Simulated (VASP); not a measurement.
BaTiO3: single point with PBE+U

Crystal: BaTiO3.

```
CELL_PARAMETERS angstrom
3.67257 0.00000 0.00000
0.00000 2.63267 3.43753
0.00000 -2.63267 3.43753
ATOMIC_POSITIONS crystal
Ba 0.00000 0.00808 0.00808
Ti 0.50000 0.51971 0.51971
O 0.00000 0.49163 0.49163
O 0.50000 0.49381 0.98300
O 0.50000 0.98300 0.49381
```

This cell differs from its parent crystal: ratio of the length along z to the lengths across it x 1.3, volume and fractional coordinates fixed.

- Program: VASP 6.6.1
- Task: single point
- Functional: PBE
- Potentials or basis: VASP PAW PBE potentials, release 64 (Ba_sv, Ti_sv, O_h)
- Cutoff: 1340 eV
- k mesh: 6 × 6 × 6
- Occupations: gaussian, width 0.05 eV
- Spin: no spin polarisation
- Hubbard terms: Ti d U = 4.0 eV
- Dipole correction: no
- Further INCAR settings: ALGO = Normal; EDIFF = 1e-06; NBANDS = 28

```yaml
Pressure: 10.6 GPa
Largest_force: 2.243 eV/Å
Band_gap_on_the_k_mesh: 1.29 eV
```

Forces in eV/Å, atoms in the order of the input:
```
Ba   0.000  0.000 -0.041
Ti   0.000  0.000  2.243
O    0.000  0.000 -0.712
O    0.000  0.052 -0.745
O    0.000 -0.052 -0.745
```

Stress tensor (GPa, compression positive):
```
 29.44   0.00   0.00
  0.00  30.57   0.00
  0.00   0.00 -28.13
```

Levels at points of the mesh, in eV from the valence-band top:
```
           k point  band 16  band 17  band 18  band 19  band 20  band 21  band 22  band 23  band 24  band 25
(0.00, 0.00, 0.00)    -1.79    -1.47    -1.23    -1.17     0.00     1.29     1.32     2.53     3.03     3.62
(0.50, 0.00, 0.00)    -2.86    -2.42    -2.38    -2.21    -0.31     2.02     2.93     3.86     4.07     4.76
(0.00, 0.50, 0.00)    -2.36    -1.83    -1.63    -1.36    -1.36     1.93     2.70     3.14     3.37     4.51
(0.50, 0.50, 0.00)    -2.77    -2.10    -1.24    -1.11    -0.88     2.29     3.41     3.84     4.12     6.36
(0.00, 0.50, 0.50)    -2.53    -2.28    -2.07    -1.96    -0.22     2.47     2.95     3.31     4.89     5.52
(0.50, 0.50, 0.50)    -2.94    -2.14    -0.84    -0.41    -0.13     3.16     4.00     4.05     4.24     6.03
```

Eigenvalues of the final occupation matrices:
```csv
site,spin,trace,eigenvalues
site 2 d,1,0.84,0.10 0.13 0.13 0.22 0.28
site 2 d,2,0.84,0.10 0.13 0.13 0.22 0.28
```

It took 5.9 min on 1 thread of Intel(R) Xeon(R) Platinum 8559C (Emerald Rapids) (shared host), peak memory 0.64 GiB.

Caveat: the stress differs along the axes, from -28 to 31 GPa; spin-orbit coupling is left out, which moves the levels of the heavy elements; forces of over 1 eV/Å act on the atoms, so gaps and moduli don't describe the material at rest. A k mesh can miss the band edges.
